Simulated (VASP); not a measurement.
# ScAl7N8 (Cm) in VASP: single point with r2SCAN

Aim: the single point of ScAl7N8 with r2SCAN.

All numbers are computed with VASP 6.6.1; they aren't measurements. Logs are shortened: lines on timing, memory, paths and dates and some standing lists are left out, and cuts for length are marked.

### 1 The cell of the first run

Symmetry: Cm, No. 8, monoclinic system. The conventional cell has a = 10.037 Å, b = 6.321 Å, c = 7.425 Å, α = 90.00°, β = 132.42°, γ = 90.00°. Sc (site symmetry m) has 4 N at 2.02 to 2.07 Å within 2.7 Å. Al (site symmetry 1) has 4 N at 1.87 to 1.92 Å within 2.5 Å. Within 2.5 Å of Al (site symmetry m) lie 4 N at 1.87 to 1.95 Å. Al (site symmetry 1) has 4 N at 1.89 to 1.93 Å within 2.5 Å. Within 2.5 Å of Al (site symmetry m) lie 4 N at 1.89 to 1.93 Å. Al (site symmetry m) has 4 N at 1.89 to 1.92 Å within 2.5 Å. Within 2.5 Å of N (site symmetry m) lie 3 Al at 1.89 Å and 1 Sc at 2.07 Å. N (site symmetry m) has 4 Al at 1.93 to 1.95 Å within 2.6 Å.

### 2 Single point, r2SCAN (atoms moved along the polar distortion)

Contents of POSCAR:

```
ScAl7N8
1.0
    3.1604103708     -0.0042289037      5.0183057398
    3.1604103708      0.0042289037     -5.0183057398
   -3.1604103708      5.4814893108     -0.0046206973
Sc Al N
1 7 8
Direct
    0.1638515449      0.1720555788      0.3359071237
    0.1696035341      0.1706037566      0.8342054315
    0.6650813564      0.6652579534      0.3303393098
    0.6636016750      0.6646018975      0.8342054315
    0.0846764710      0.5831103629      0.1630608996
    0.5799505367      0.0783844286      0.1630608996
    0.0819361752      0.5894188806      0.6713550558
    0.5875443456      0.0806161914      0.6681605370
    0.3697755245      0.9656721188      0.3354476433
    0.8608175780      0.4716247899      0.3324423679
    0.3582746179      0.9788199761      0.8325057905
    0.8536858144      0.4742311726      0.8325057905
    0.2807113644      0.4035171189      0.1554522387
    0.2782522734      0.4101222902      0.6883745636
    0.7519351199      0.8747408743      0.1554522387
    0.7783020688      0.8892226094      0.6675246782
```

Contents of INCAR.step1:

```
SYSTEM = ScAl7N8
PREC     = Accurate       ! precision mode
ENCUT    = 520            ! plane-wave cutoff, eV
ISMEAR   = 0              ! smearing method
SIGMA    = 0.01           ! smearing width, eV
LREAL    = Auto         
LASPH    = .True.         ! aspherical terms in the spheres
NELM     = 60             ! most SCF steps
NBANDS   = 50             ! bands
GGA      = PE             ! functional
ALGO     = Normal         ! electronic algorithm
EDIFF    = 1E-4           ! SCF threshold, eV
LWAVE    = .True.         ! write WAVECAR
LCHARG   = .False.        ! write CHGCAR
```

Contents of INCAR.step2:

```
SYSTEM = ScAl7N8
PREC     = Accurate       ! precision mode
ENCUT    = 520            ! plane-wave cutoff, eV
EDIFF    = 1E-6           ! SCF threshold, eV
ISMEAR   = 0              ! smearing method
SIGMA    = 0.01           ! smearing width, eV
LREAL    = Auto         
LASPH    = .True.         ! aspherical terms in the spheres
NELM     = 60             ! most SCF steps
ALGO     = Normal         ! electronic algorithm
ISIF     = 2              ! what is computed and relaxed
LWAVE    = .False.        ! write WAVECAR
LCHARG   = .False.        ! write CHGCAR
METAGGA  = R2SCAN         ! meta-GGA
LMIXTAU  = .True.       
NBANDS   = 50             ! bands
ISTART   = 1
```

Contents of KPOINTS:

```
Automatic mesh
0
Gamma
  6 6 6
  0 0 0
```

Potentials or basis: VASP PAW PBE potentials, release 64 (Sc_sv, Al, N).

Run with:

```
> cat potpaw_PBE.64/Sc_sv/POTCAR potpaw_PBE.64/Al/POTCAR potpaw_PBE.64/N/POTCAR > POTCAR
> cp INCAR.step1 INCAR
> mpirun -np 1 vasp_std > vasp.out
> cp INCAR.step2 INCAR
> mpirun -np 1 vasp_std > vasp.out
```

OUTCAR:

```text
SYSTEM = ScAl7N8
   PREC = Accurate
   ENCUT = 520
   EDIFF = 1E-6
   ISMEAR = 0
   LREAL = Auto
   LASPH = .True.
   NELM = 60
   ISIF = 2
   METAGGA = R2SCAN
   ISTART = 1

 ion  position               nearest neighbor table
   1  0.164  0.172  0.336-  15 2.02  13 2.02  14 2.03   9 2.07   5 3.08   6 3.08   7 3.11   2 3.15
                             4 3.15   6 3.15   5 3.15   8 3.16   3 3.16   3 3.16   4 3.18   2 3.18
   2  0.170  0.171  0.834-  13 1.87  14 1.87  11 1.91  16 1.92   8 3.08   7 3.08   5 3.08   6 3.10
                             7 3.11   4 3.12   8 3.13   3 3.14   1 3.15   1 3.18   3 3.19   4 3.20
   3  0.665  0.665  0.330-  13 1.87  15 1.87  16 1.93  10 1.95   5 3.09   6 3.09   8 3.09   7 3.10
                             6 3.12   5 3.12   2 3.14   4 3.14   1 3.16   1 3.16   4 3.19   2 3.19
   4  0.664  0.665  0.834-  15 1.87  14 1.87  12 1.91  16 1.92   8 3.08   7 3.08   6 3.08   5 3.10
                             7 3.11   2 3.12   8 3.13   3 3.14   1 3.15   1 3.18   3 3.19   2 3.20
   5  0.085  0.583  0.163-  13 1.89   9 1.89  12 1.91  10 1.93   1 3.08   2 3.08   3 3.09   4 3.10
                             7 3.12   3 3.12   6 3.13   1 3.15   8 3.15   8 3.18   6 3.19   7 3.21
   6  0.580  0.078  0.163-  15 1.89   9 1.89  11 1.91  10 1.93   1 3.08   4 3.08   3 3.09   2 3.10
                             7 3.12   3 3.12   5 3.13   1 3.15   8 3.15   8 3.18   5 3.19   7 3.21
   7  0.082  0.589  0.671-  14 1.89  12 1.91  11 1.91  10 1.93   4 3.08   2 3.08   3 3.10   1 3.11
                             2 3.11   4 3.11   5 3.12   6 3.12   8 3.16   8 3.16   6 3.21   5 3.21
   8  0.588  0.081  0.668-   9 1.89  11 1.92  12 1.92  16 1.92   4 3.08   2 3.08   3 3.09   2 3.13
                             4 3.13   6 3.15   5 3.15   1 3.16   7 3.16   7 3.16   5 3.18   6 3.18
   9  0.370  0.966  0.335-   5 1.89   6 1.89   8 1.89   1 2.07
  10  0.861  0.472  0.332-   7 1.93   6 1.93   5 1.93   3 1.95
  11  0.358  0.979  0.833-   2 1.91   7 1.91   6 1.91   8 1.92
  12  0.854  0.474  0.833-   4 1.91   7 1.91   5 1.91   8 1.92
  13  0.281  0.404  0.155-   2 1.87   3 1.87   5 1.89   1 2.02
  14  0.278  0.410  0.688-   2 1.87   4 1.87   7 1.89   1 2.03
  15  0.752  0.875  0.155-   4 1.87   3 1.87   6 1.89   1 2.02
  16  0.778  0.889  0.668-   8 1.92   4 1.92   2 1.92   3 1.93

  LATTYP: Found a base centered monoclinic cell.
 ALAT       =    10.0366150433
 B/A-ratio  =     0.6297761461
 C/A-ratio  =     0.7398368355
 COS(beta)  =    -0.6745803329

  Lattice vectors:

 A1 = (   3.1604103708,   0.0042289037,  -5.0183057398)
 A2 = (  -3.1604103708,   0.0042289037,  -5.0183057398)
 A3 = (   0.0000000000,   5.4772604071,   5.0136850425)

Analysis of symmetry for initial positions (statically):
=====================================================================
 Subroutine PRICEL returns:
 Original cell was already a primitive cell.

 Routine SETGRP: Setting up the symmetry group for a
 base centered monoclinic supercell.

 Subroutine GETGRP returns: Found  2 space group operations
 (whereof  2 operations were pure point group operations)
 out of a pool of  4 trial point group operations.

The static configuration has the point symmetry C_1h.

Analysis of symmetry for dynamics (positions and initial velocities):
=====================================================================
 Subroutine PRICEL returns:
 Original cell was already a primitive cell.

 Routine SETGRP: Setting up the symmetry group for a
 base centered monoclinic supercell.

 Subroutine GETGRP returns: Found  2 space group operations
 (whereof  2 operations were pure point group operations)
 out of a pool of  4 trial point group operations.

The dynamic configuration has the point symmetry C_1h.

 Subroutine INISYM returns: Found  2 space group operations
 (whereof  2 operations are pure point group operations),
 and found     1 'primitive' translations

----------------------------------------------------------------------------------------

                                     Primitive cell

  volume of cell :     173.8717

  direct lattice vectors                    reciprocal lattice vectors
     3.160410371 -0.004228904  5.018305740     0.158207303  0.091300140  0.099712159
     3.160410371  0.004228904 -5.018305740     0.158207303  0.091132162 -0.099558424
    -3.160410371  5.481489311 -0.004620697     0.000000000  0.182432301  0.000153735

  length of vectors
     5.930565242  5.930565242  6.327316977     0.208105216  0.207957932  0.182432366

  position of ions in fractional coordinates (direct lattice)
[... 45 lines left out ...]

  Cartesian coordinates                     Fractional coordinates (reciprocal lattice)
     0.026367884  0.015216690  0.016618693     0.166666667  0.000000000 -0.000000000
     0.026367884  0.015188694 -0.016593071    -0.000000000  0.166666667  0.000000000
     0.000000000  0.030405384  0.000025622     0.000000000  0.000000000  0.166666667

  Length of vectors
     0.034684203  0.034659655  0.030405394

  Shift w.r.t. Gamma in fractional coordinates (k-lattice)
     0.000000000  0.000000000  0.000000000

 Subroutine IBZKPT returns following result:
 ===========================================

 Found     68 irreducible k-points:

 Following reciprocal coordinates:
            Coordinates               Weight
  0.000000  0.000000  0.000000      1.000000
  0.166667  0.000000  0.000000      4.000000
  0.333333  0.000000  0.000000      4.000000
  0.500000  0.000000  0.000000      2.000000
  0.000000  0.166667  0.000000      4.000000
  0.166667  0.166667  0.000000      4.000000
[... 16 lines left out ...]
  0.333333  0.000000  0.166667      4.000000
  0.500000  0.000000  0.166667      4.000000
 [... further k-points ...]
   k-points           NKPTS =     68   k-points in BZ     NKDIM =     68   number of bands    NBANDS=     50
   number of dos      NEDOS =    301   number of ions     NIONS =     16
   total plane-waves  NPLWV = 110592
   dimension x,y,z NGX =    48 NGY =   48 NGZ =   48
   dimension x,y,z NGXF=    96 NGYF=   96 NGZF=   96
   ions per type =               1   7   8
   NGX,Y,Z   is equivalent  to a cutoff of  13.46, 13.46, 12.61 a.u.
   NGXF,Y,Z  is equivalent  to a cutoff of  26.91, 26.91, 25.22 a.u.
 SYSTEM =  ScAl7N8
   PREC   = accura    normal or accurate (medium, high low for compatibility)
   ISTART =      1    job   : 0-new  1-cont  2-samecut
   ICHARG =      0    charge: 1-file 2-atom 10-const
   ISPIN  =      1    spin polarized calculation?
   LNONCOLLINEAR =      F non collinear calculations
   LSORBIT =      F    spin-orbit coupling
   LASPH  =      T    aspherical Exc in radial PAW
   ENCUT  =  520.0 eV  38.22 Ry    6.18 a.u.  11.03 11.03 11.76*2*pi/ulx,y,z
   NELM   =     60;   NELMIN=  2; NELMDL=  0     # of ELM steps
   EDIFF  = 0.1E-05   stopping-criterion for ELM
   LREAL  =      T    real-space projection
   EDIFFG = 0.1E-04   stopping-criterion for IOM
   NSW    =      0    number of steps for IOM
   IBRION =     -1    ionic relax: 0-MD 1-quasi-New 2-CG
   NFREE  =      0    steps in history (QN), initial steepest desc. (CG)
   ISIF   =      2    stress and relaxation
   ISYM   =      2    0-nonsym 1-usesym 2-fastsym
   POTIM  = 0.5000    time-step for ionic-motion
   TEBEG  =    0.0;   TEEND  =   0.0 temperature during run
   PSTRESS=    0.0 pullay stress
   NELECT =      72.0000    total number of electrons
   NUPDOWN=      -1.0000    fix difference up-down
   EMIN   =  10.00;   EMAX   =-10.00  energy-range for DOS
   EFERMI =   0.00;   METHOD = LEGACY
   ISMEAR =     0;   SIGMA  =   0.01  broadening in eV -4-tet -1-fermi 0-gaus
   EFERMI_NEDOS =   21; number of points for ismear=-14 and -15
   IALGO  =     38    algorithm
   IMIX   =      4    mixing-type and parameters
     AMIX     =   0.40;   BMIX     =  1.00
     AMIX_MAG =   1.60;   BMIX_MAG =  1.00
  volume/ion in A,a.u.               =      10.87        73.33
  Fermi-wavevector in a.u.,A,eV,Ry     =   1.220233  2.305906 20.258642  1.488968
  Thomas-Fermi vector in A             =   2.355457
   LORBIT       =      0    0 simple, 1 ext, 2 COOP (PROOUT), +10 PAW based schemes
   METAGGA = R2SCAN    functional components
   LHFCALC =     F    Hartree Fock is set to
   AEXX    =    0.0000 exact exchange contribution
   IVDW    =     0    specifies the selected vdW correction
   LEPSILON=     F    determine dielectric tensor
   LRPA    =     F    only Hartree local field effects (RPA)
 non-spin polarized calculation
 Gauss-broadening in eV      SIGMA  =   0.01
  energy-cutoff  :      520.00
  volume of cell :      173.87
 maximum number of plane-waves:      4718
 NGX is ok and might be reduce to    48

 number of electron      72.0000002 magnetization

 Free energy of the ion-electron system (eV)
  ---------------------------------------------------
  ext. energy  EPLUGINS =         0.00000000
  ---------------------------------------------------
  free energy    TOTEN  =      -158.10973791 eV

  energy without entropy =     -158.10973791  energy(sigma->0) =     -158.10973791

 E-fermi :   5.3571     XC(G=0): -11.3924

 val. band max:        5.2993381931   @ k =   0.0000   0.0000   0.1667
 cond. band min:       9.9815548578   @ k =   0.0000   0.0000   0.0000
 fundamental gap:      4.6822166647
 Fermi energy:         5.3571125392

 k-point     1 :       0.0000    0.0000    0.0000
  band No.  band energies     occupation
      1     -43.0306      2.00000
      2     -20.9155      2.00000
      3     -20.9059      2.00000
      4     -20.8922      2.00000
      5     -10.2068      2.00000
      6      -8.4146      2.00000
[... 1213 lines left out ...]
     47      13.9233      0.00000
     48      14.4823      0.00000

 [... further k-points ...]

 [bands above 48 left out]

------------------------ aborting loop because EDIFF is reached ----------------------------------------

  FORCE on cell =-STRESS in cart. coord.  units (eV):
  Direction    XX          YY          ZZ          XY          YZ          ZX
  --------------------------------------------------------------------------------------
  -------------------------------------------------------------------------------------
  Total       -0.0941944     -0.0775707     -0.0923928      0.0000000     -0.0021619      0.0000000
  in kB       -0.8679746     -0.7147919     -0.8513734      0.0000000     -0.0199215      0.0000000
  external PRESSURE =      -0.8113799 kB  Pullay stress =       0.0000000 kB

 VOLUME and BASIS-vectors are now :
 -----------------------------------------------------------------------------
  energy-cutoff  :      520.00
  volume of cell :      173.87
      direct lattice vectors                 reciprocal lattice vectors
     3.160410371 -0.004228904  5.018305740     0.158207303  0.091300140  0.099712159
     3.160410371  0.004228904 -5.018305740     0.158207303  0.091132162 -0.099558424
    -3.160410371  5.481489311 -0.004620697     0.000000000  0.182432301  0.000153735

 POSITION                                       TOTAL-FORCE (eV/Angst)
 -----------------------------------------------------------------------------------
      0.00000      1.84131     -0.04272         0.000000      0.001590      0.001130
     -1.56124      4.57269     -0.00887        -0.001735     -0.000072      0.000484
      3.16041      1.81075     -0.00241         0.000000     -0.002825      0.005107
      1.56124      4.57269     -0.00887         0.001735     -0.000072      0.000484
      1.59514      0.89592     -2.50205        -0.002488     -0.001342      0.005046
      1.56527      0.89170      2.51626         0.002488     -0.001342      0.005046
[... 8 lines left out ...]
      4.64967      0.85263     -0.61700        -0.077056     -0.046115     -0.027155
      3.16041      3.65950     -0.55972         0.000000      0.001765     -0.001509
 -----------------------------------------------------------------------------------
    total drift:                                0.000001     -0.007972      0.017617

  FREE ENERGIE OF THE ION-ELECTRON SYSTEM (eV)
  ---------------------------------------------------
  free  energy   TOTEN  =      -158.1097379110 eV

  energy  without entropy=     -158.1097379110  energy(sigma->0) =     -158.10973791
```

It took 54 min on 1 thread of Intel Xeon 8259CL, shared host; peak memory 0.59 GiB.

Results:

* Free energy: -158.1097 eV
* Pressure: -0.1 GPa
* Largest force: 0.094 eV/Å
* Band gap on the k mesh: 4.68 eV (least direct gap 4.69 eV)

Forces in eV/Å, atoms in the order of the input:
```
Sc   0.000  0.002  0.001
Al  -0.002  0.000  0.000
Al   0.000 -0.003  0.005
Al   0.002  0.000  0.000
Al  -0.002 -0.001  0.005
Al   0.002 -0.001  0.005
Al   0.000  0.001  0.006
Al   0.000  0.003 -0.004
N    0.000  0.000  0.077
N    0.000  0.001 -0.007
N    0.000  0.001 -0.002
N    0.000  0.001 -0.002
N    0.077 -0.046 -0.027
N    0.000  0.089 -0.029
N   -0.077 -0.046 -0.027
N    0.000  0.002 -0.002
```

Caveat: the cell differs from its parent crystal (atoms moved along the polar distortion); the PAW data sets were made with another functional, which shifts forces and pressure a little. A k mesh can miss the band edges.
